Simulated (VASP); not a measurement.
InSb, 2 atoms in the cell. Symmetry: F-43m, No. 216, cubic system. Conventional cell: a = 6.520 Å, b = 6.520 Å, c = 6.520 Å, α = 90.00°, β = 90.00°, γ = 90.00°. Within 3.7 Å of In (site symmetry -43m) lie 4 Sb at 2.82 Å. Within 3.7 Å of Sb (site symmetry -43m) lie 4 In at 2.82 Å. 

```yaml
Program: VASP 6.6.1
Task: single point
Functional: r2SCAN
Potentials_or_basis: VASP PAW PBE potentials, release 64 (In_d, Sb)
Cutoff: 550 eV
k_mesh: 12 × 12 × 12
Occupations: gaussian, width 0.1 eV
Spin: no spin polarisation
Dipole_correction: no
Further_INCAR_settings: ALGO = Normal; EDIFF = 1e-06; NBANDS = 16
```

Potentials or basis: VASP PAW PBE potentials, release 64 (In_d, Sb).

Run with:

```console
$ cat potpaw_PBE.64/In_d/POTCAR potpaw_PBE.64/Sb/POTCAR > POTCAR
$ cp INCAR.step1 INCAR
$ mpirun -np 1 vasp_std > vasp.out
$ cp INCAR.step2 INCAR
$ mpirun -np 1 vasp_std > vasp.out
```

Hardware: 1 thread of Intel(R) Xeon(R) Processor (Emerald Rapids) (shared host).

**Question.** How long does it take, and how much memory?

**Answer.** Wall time 5.2 min on 1 thread of Intel(R) Xeon(R) Processor (Emerald Rapids), with other jobs on the host, peak memory 0.28 GiB. Counts: k points 72.
